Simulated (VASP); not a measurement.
**GaSiCN (an interface model): relaxation of the atoms with PBE+D4**

GaSiCN (an interface model):

```xyz
4
Lattice="3.1594 0.0000 0.0000 -1.5797 2.7361 0.0000 0.0000 0.0000 18.2000" Properties=species:S:1:pos:R:3 pbc="T T T"
Ga    0.0000    1.8241    7.5000
N     1.5797    0.9120    7.5000
Si    0.0000    0.0000   10.7000
C     1.5797    0.9120   10.7000
```

```yaml
Program: VASP 6.6.1
Task: relaxation of the atoms
Functional: PBE
Dispersion: D4
Potentials_or_basis: VASP PAW PBE potentials, release 64 (Ga_d, N, Si, C)
Cutoff: 520 eV
k_mesh: 12 × 12 × 1
Occupations: gaussian, width 0.04 eV
Spin: no spin polarisation
Dipole_correction: yes
Further_INCAR_settings: ALGO = Normal; EDIFF = 1e-07; NELMDL = -8; IBRION = 2; EDIFFG = -0.006; NSW = 90
Atoms_held_along_some_axes_from_0: atom 0 along a and b; atom 2 along a and b
```

```yaml
Energy_gained_by_relaxing: 22.8 meV/atom
Ionic_steps: 20
Band_gap_on_the_k_mesh: 1.97 eV (least direct gap 2.08 eV)
Dispersion_energy_per_atom: -0.225 eV
```

Step by step:
| step | energy change (eV) | largest force on free atoms (eV/Å) | pressure (GPa) |
| --- | --- | --- | --- |
| 1 | 0.0000 | 0.3142 | -0.10 |
| 2 | -0.0109 | 0.2679 | -0.14 |
| 3 | -0.0372 | 0.1952 | -0.25 |
| 4 | -0.0659 | 0.2719 | -0.43 |
| 5 | -0.0528 | 0.5014 | -0.73 |
| 6 | -0.0704 | 0.3475 | -0.55 |
| 7 | -0.0860 | 0.1591 | -0.55 |
| 8 | -0.0895 | 0.1050 | -0.57 |
| 9 | -0.0899 | 0.0869 | -0.56 |
| 10 | -0.0905 | 0.0383 | -0.56 |
| 11 | -0.0905 | 0.0363 | -0.56 |
| 12 | -0.0907 | 0.0206 | -0.57 |
| 13 | -0.0907 | 0.0239 | -0.57 |
| 14 | -0.0908 | 0.0201 | -0.57 |
| 15 | -0.0908 | 0.0244 | -0.58 |
| 16 | -0.0909 | 0.0208 | -0.58 |
| 17 | -0.0910 | 0.0165 | -0.58 |
| 18 | -0.0910 | 0.0087 | -0.58 |
| 19 | -0.0910 | 0.0106 | -0.59 |
| 20 | -0.0910 | 0.0035 | -0.59 |

Final structure:
```yaml
crystal:
  lattice:
    - [3.15940, 0.00000, 0.00000]
    - [-1.57970, 2.73612, 0.00000]
    - [0.00000, 0.00000, 18.20000]
  atoms:
    - { symbol: Ga, position: [0.33333, 0.66667, 0.39906] }
    - { symbol: N, position: [0.66667, 0.33333, 0.39809] }
    - { symbol: Si, position: [0.00000, 0.00000, 0.60124] }
    - { symbol: C, position: [0.66667, 0.33333, 0.60161] }
```

Levels at points of the mesh, in eV from the valence-band top:
| k point | band 11 | band 12 | band 13 | band 14 | band 15 | band 16 |
| --- | --- | --- | --- | --- | --- | --- |
| (0.00, 0.00, 0.00) | -1.62 | -0.54 | -0.54 | 1.97 | 3.38 | 4.60 |
| (0.50, 0.00, 0.00) | -2.45 | -1.12 | -0.49 | 2.01 | 3.24 | 4.66 |

Wall time 25 min on 1 thread of Oxide Virtual Turin-like Processor, on a shared host, peak memory 0.28 GiB.
